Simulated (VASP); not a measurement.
# SnSe in VASP: single point with PBE

Aim: the single point of SnSe with PBE.

Everything below comes from runs of VASP 6.6.1. Logs are shortened: lines on timing, memory, paths and dates and some standing lists are left out, and cuts for length are marked.

## Step 1: The cell of the first run

The cell holds a slab with vacuum, 2 atoms: a = 4.094 Å, b = 4.094 Å, c = 16.000 Å, α = 90.00°, β = 90.00°, γ = 90.00°.

## Step 2: Single point, PBE, non-collinear spin, zero start, spin-orbit coupling

File INCAR:

```
PREC     = Accurate       # precision mode
ENCUT    = 400            # plane-wave cutoff, eV
EDIFF    = 1E-6           # SCF threshold, eV
ISMEAR   = -1             # smearing method
SIGMA    = 0.02           # smearing width, eV
LREAL    = F              # projectors in reciprocal space
LASPH    = T              # aspherical terms in the spheres
NELM     = 200            # most SCF steps
ALGO     = Normal         # electronic algorithm
ISIF     = 2              # what is computed and relaxed
LWAVE    = F              # write WAVECAR
LCHARG   = F              # write CHGCAR
LNONCOLLINEAR= T              # non-collinear magnetism
MAGMOM   = 0 0 0 0 0 0    # initial moments
LORBIT   = 11             # projections on sites
LSORBIT  = T              # spin-orbit coupling
GGA_COMPAT= F            
LORBMOM  = T            
LDIPOL   = T            
IDIPOL   = 3            
DIPOL    = 0.5 0.5 0.500
GGA      = PE             # functional
NBANDS   = 32             # bands
NELMDL   = -8
```

File KPOINTS:

```
Automatic mesh
0
Gamma
  9 9 1
```

File POSCAR:

```
SnSe
1.0
    4.0941061086      0.0000000000      0.0000000000
    0.0000000000      4.0941061086      0.0000000000
    0.0000000000      0.0000000000     16.0000000000
Sn Se
1 1
Direct
    0.0000000000      0.0000000000      0.5000000000
    0.5000000000      0.5000000000      0.5000000000
```

Potentials or basis: VASP PAW PBE potentials, release 64 (Sn_d, Se).

The run is started by

```bash
cat potpaw_PBE.64/Sn_d/POTCAR potpaw_PBE.64/Se/POTCAR > POTCAR
mpirun -np 1 vasp_ncl > vasp.out
```

OUTCAR:

```text
PREC = Accurate
   ENCUT = 400
   EDIFF = 1E-6
   ISMEAR = -1
   LREAL = F
   LASPH = T
   NELM = 200
   ISIF = 2
   LNONCOLLINEAR = T
   LORBIT = 11
   LSORBIT = T
   GGA = PE
   NELMDL = -8

 ion  position               nearest neighbor table
   1  0.000  0.000  0.500-   2 2.89   2 2.89   2 2.89   2 2.89
   2  0.500  0.500  0.500-   1 2.89   1 2.89   1 2.89   1 2.89

  LATTYP: Found a simple tetragonal cell.
 ALAT       =     4.0941061086
 C/A-ratio  =     3.9080569911

  Lattice vectors:

 A1 = (   4.0941061086,   0.0000000000,   0.0000000000)
 A2 = (   0.0000000000,   4.0941061086,   0.0000000000)
 A3 = (   0.0000000000,   0.0000000000,  16.0000000000)

Analysis of symmetry for initial positions (statically):
=====================================================================
 Subroutine PRICEL returns:
 Original cell was already a primitive cell.

 Routine SETGRP: Setting up the symmetry group for a
 simple tetragonal supercell.

 Subroutine GETGRP returns: Found 16 space group operations
 (whereof 16 operations were pure point group operations)
 out of a pool of 16 trial point group operations.

The static configuration has the point symmetry D_4h.

Analysis of symmetry for dynamics (positions and initial velocities):
=====================================================================
 Subroutine PRICEL returns:
 Original cell was already a primitive cell.

 Routine SETGRP: Setting up the symmetry group for a
 simple tetragonal supercell.

 Subroutine GETGRP returns: Found 16 space group operations
 (whereof 16 operations were pure point group operations)
 out of a pool of 16 trial point group operations.

The dynamic configuration has the point symmetry D_4h.

Analysis of structural, dynamic, and magnetic symmetry:
=====================================================================
 Subroutine PRICEL returns:
 Original cell was already a primitive cell.

 Routine SETGRP: Setting up the symmetry group for a
 simple tetragonal supercell.

 Subroutine GETGRP returns: Found 16 space group operations
 (whereof 16 operations were pure point group operations)
 out of a pool of 16 trial point group operations.

The overall configuration has the point symmetry D_4h.

 Subroutine INISYM returns: Found 16 space group operations
 (whereof 16 operations are pure point group operations),
 and found     1 'primitive' translations

----------------------------------------------------------------------------------------

                                     Primitive cell

  volume of cell :     268.1873

  direct lattice vectors                    reciprocal lattice vectors
     4.094106109  0.000000000  0.000000000     0.244253562  0.000000000  0.000000000
     0.000000000  4.094106109  0.000000000     0.000000000  0.244253562  0.000000000
     0.000000000  0.000000000 16.000000000     0.000000000  0.000000000  0.062500000

  length of vectors
     4.094106109  4.094106109 16.000000000     0.244253562  0.244253562  0.062500000

  position of ions in fractional coordinates (direct lattice)
     0.000000000  0.000000000  0.500000000
     0.500000000  0.500000000  0.500000000

  ion indices of the primitive-cell ions
   primitive index   ion index
                 1           1
                 2           2

----------------------------------------------------------------------------------------

 KPOINTS: Automatic mesh

Automatic generation of k-mesh.
 Grid dimensions read from file:
 generate k-points for:    9    9    1

 Generating k-lattice:

  Cartesian coordinates                     Fractional coordinates (reciprocal lattice)
     0.027139285  0.000000000  0.000000000     0.111111111  0.000000000  0.000000000
     0.000000000  0.027139285  0.000000000     0.000000000  0.111111111  0.000000000
     0.000000000  0.000000000  0.062500000     0.000000000  0.000000000  1.000000000

  Length of vectors
     0.027139285  0.027139285  0.062500000

  Shift w.r.t. Gamma in fractional coordinates (k-lattice)
     0.000000000  0.000000000  0.000000000

[... 54 lines left out ...]
   EFERMI =   0.00;   METHOD = LEGACY
   ISMEAR =    -1;   SIGMA  =   0.02  broadening in eV -4-tet -1-fermi 0-gaus
   EFERMI_NEDOS =   21; number of points for ismear=-14 and -15
   IALGO  =     38    algorithm
   IMIX   =      4    mixing-type and parameters
     AMIX     =   0.40;   BMIX     =  1.00
     AMIX_MAG =   1.60;   BMIX_MAG =  1.00
  volume/ion in A,a.u.               =     134.09       904.91
  Fermi-wavevector in a.u.,A,eV,Ry     =   0.689084  1.302180  6.460545  0.474837
  Thomas-Fermi vector in A             =   1.770068
   LORBIT       =     11    0 simple, 1 ext, 2 COOP (PROOUT), +10 PAW based schemes
   GGA     = PE    functional components
   LHFCALC =     F    Hartree Fock is set to
   AEXX    =    0.0000 exact exchange contribution
   IVDW    =     0    specifies the selected vdW correction
   LEPSILON=     F    determine dielectric tensor
   LRPA    =     F    only Hartree local field effects (RPA)
  energy-cutoff  :      400.00
  volume of cell :      268.19
 maximum number of plane-waves:      9782
 NGX is ok and might be reduce to    28
   NGX = 13   NGY = 13   NGZ = 53

 number of electron      20.0000000 magnetization       0.0000000      0.0000000      0.0000000

 number of electron      19.9999986 magnetization      -0.0000000     -0.0000000     -0.0000000

 number of electron      19.9999986 magnetization      -0.0000000      0.0000000      0.0000000

 number of electron      19.9999986 magnetization      -0.0000000      0.0000000     -0.0000000

 dipolmoment           0.000000      0.000000     -0.000000 electrons x Angstroem

 Free energy of the ion-electron system (eV)
  ---------------------------------------------------
  ext. energy  EPLUGINS =         0.00000000
  ---------------------------------------------------
  free energy    TOTEN  =        -7.48874847 eV

  energy without entropy =       -7.48818100  energy(sigma->0) =       -7.48846474

 E-fermi :  -1.9835     XC(G=0):  -2.7053

 val. band max:       -2.0534299285   @ k =   0.4444   0.0000   0.0000
 cond. band min:      -1.8993676079   @ k =   0.4444   0.1111   0.0000
 fundamental gap:      0.1540623207
 Fermi energy:        -1.9835362591

 k-point     1 :       0.0000    0.0000    0.0000
  band No.  band energies     occupation
      1     -24.5948      1.00000
      2     -24.5948      1.00000
      3     -24.4784      1.00000
      4     -24.4784      1.00000
      5     -23.5705      1.00000
      6     -23.5705      1.00000
[... 514 lines left out ...]
     31       4.7816      0.00000
     32       4.7816      0.00000

------------------------ aborting loop because EDIFF is reached ----------------------------------------

 vacuum level on the upper side and lower side of the slab       (xc-potential included)        -0.103        -0.103

  FORCE on cell =-STRESS in cart. coord.  units (eV):
  Direction    XX          YY          ZZ          XY          YZ          ZX
  --------------------------------------------------------------------------------------
  -------------------------------------------------------------------------------------
  Total        0.1220944      0.1220944     -0.0226218      0.0000000      0.0000000      0.0000000
  in kB        0.7294039      0.7294039     -0.1351451      0.0000000      0.0000000      0.0000000
  external PRESSURE =       0.4412209 kB  Pullay stress =       0.0000000 kB

 VOLUME and BASIS-vectors are now :
 -----------------------------------------------------------------------------
  energy-cutoff  :      400.00
  volume of cell :      268.19
      direct lattice vectors                 reciprocal lattice vectors
     4.094106109  0.000000000  0.000000000     0.244253562  0.000000000  0.000000000
     0.000000000  4.094106109  0.000000000     0.000000000  0.244253562  0.000000000
     0.000000000  0.000000000 16.000000000     0.000000000  0.000000000  0.062500000

 POSITION                                       TOTAL-FORCE (eV/Angst)
 -----------------------------------------------------------------------------------
      0.00000      0.00000      8.00000         0.000000      0.000000      0.000000
      2.04705      2.04705      8.00000         0.000000      0.000000      0.000000
 -----------------------------------------------------------------------------------
    total drift:                               -0.000000      0.000000      0.000000

  FREE ENERGIE OF THE ION-ELECTRON SYSTEM (eV)
  ---------------------------------------------------
  free  energy   TOTEN  =        -7.4887484735 eV

  energy  without entropy=       -7.4881809999  energy(sigma->0) =       -7.48846474

 vacuum level on the upper side and lower side of the slab         1.883         1.883

 orbital moment (x)

 # of ion     p       d       tot
 ----------------------------------------
  1         0.000   0.000   0.000
  2         0.000  -0.000  -0.000
 ----------------------------------------
            0.000   0.000   0.000

 orbital moment (y)

 # of ion     p       d       tot
 ----------------------------------------
  1         0.000   0.000   0.000
  2         0.000  -0.000  -0.000
 ----------------------------------------
            0.000   0.000   0.000

 orbital moment (z)

 # of ion     p       d       tot
 ----------------------------------------
  1         0.000   0.000   0.000
  2         0.000  -0.000  -0.000
 ----------------------------------------
            0.000  -0.000  -0.000

 Spin-Orbit-Coupling matrix elements

 Ion:    1  E_soc:     -0.1096990
 l=   1
     0.0000000    -0.0130802    -0.0104365
    -0.0130802     0.0000000    -0.0130802
    -0.0104365    -0.0130802     0.0000000
 l=   2
     0.0000000    -0.0012171     0.0000000    -0.0012171    -0.0048630
    -0.0012171     0.0000000    -0.0036394    -0.0012233    -0.0012267
     0.0000000    -0.0036394     0.0000000    -0.0036394     0.0000000
    -0.0012171    -0.0012233    -0.0036394     0.0000000    -0.0012267
    -0.0048630    -0.0012267     0.0000000    -0.0012267     0.0000000
 l=   3
     0.0000000     0.0000000     0.0000000     0.0000000     0.0000000     0.0000000     0.0000000
     0.0000000     0.0000000     0.0000000     0.0000000     0.0000000     0.0000000     0.0000000
     0.0000000     0.0000000     0.0000000     0.0000000     0.0000000     0.0000000     0.0000000
     0.0000000     0.0000000     0.0000000     0.0000000     0.0000000     0.0000000     0.0000000
     0.0000000     0.0000000     0.0000000     0.0000000     0.0000000     0.0000000     0.0000000
     0.0000000     0.0000000     0.0000000     0.0000000     0.0000000     0.0000000     0.0000000
     0.0000000     0.0000000     0.0000000     0.0000000     0.0000000     0.0000000     0.0000000

 Ion:    2  E_soc:     -0.0496678
 l=   1
     0.0000000    -0.0088112    -0.0072457
    -0.0088112     0.0000000    -0.0088112
    -0.0072457    -0.0088112     0.0000000
 l=   2
     0.0000000     0.0000062     0.0000000     0.0000062     0.0000174
     0.0000062     0.0000000     0.0000093    -0.0000000    -0.0000072
     0.0000000     0.0000093     0.0000000     0.0000093     0.0000000
     0.0000062    -0.0000000     0.0000093     0.0000000    -0.0000072
     0.0000174    -0.0000072     0.0000000    -0.0000072     0.0000000
 l=   3
     0.0000000     0.0000000     0.0000000     0.0000000     0.0000000     0.0000000     0.0000000
     0.0000000     0.0000000     0.0000000     0.0000000     0.0000000     0.0000000     0.0000000
     0.0000000     0.0000000     0.0000000     0.0000000     0.0000000     0.0000000     0.0000000
     0.0000000     0.0000000     0.0000000     0.0000000     0.0000000     0.0000000     0.0000000
     0.0000000     0.0000000     0.0000000     0.0000000     0.0000000     0.0000000     0.0000000
     0.0000000     0.0000000     0.0000000     0.0000000     0.0000000     0.0000000     0.0000000
     0.0000000     0.0000000     0.0000000     0.0000000     0.0000000     0.0000000     0.0000000

 total charge

# of ion       s       p       d       tot
------------------------------------------
    1        1.381   0.666   9.987  12.033
    2        1.478   2.299   0.021   3.799
--------------------------------------------------
tot          2.859   2.965  10.008  15.832

 magnetization (x)

# of ion       s       p       d       tot
------------------------------------------
    1        0.000   0.000   0.000   0.000
    2        0.000   0.000   0.000   0.000
--------------------------------------------------
tot          0.000   0.000   0.000   0.000

 magnetization (y)

# of ion       s       p       d       tot
------------------------------------------
    1        0.000   0.000  -0.000  -0.000
    2        0.000   0.000   0.000   0.000
--------------------------------------------------
tot          0.000   0.000  -0.000   0.000

 magnetization (z)

# of ion       s       p       d       tot
------------------------------------------
    1       -0.000   0.000   0.000  -0.000
    2        0.000   0.000   0.000   0.000
--------------------------------------------------
tot         -0.000   0.000   0.000  -0.000
```

Run time: 3.5 min. Hardware: 1 thread of Oxide Virtual Turin-like, shared host; peak memory 0.66 GiB.

What came out:

* Free energy: -7.4887 eV
* Net moment: 0.00 μB per cell
* Valence electrons inside the program's atomic spheres: Sn 12.03; Se 3.80

Moments on the atoms (μB; x, y, z):
```
Sn  0.00 0.00 0.00
Se  0.00 0.00 0.00
```
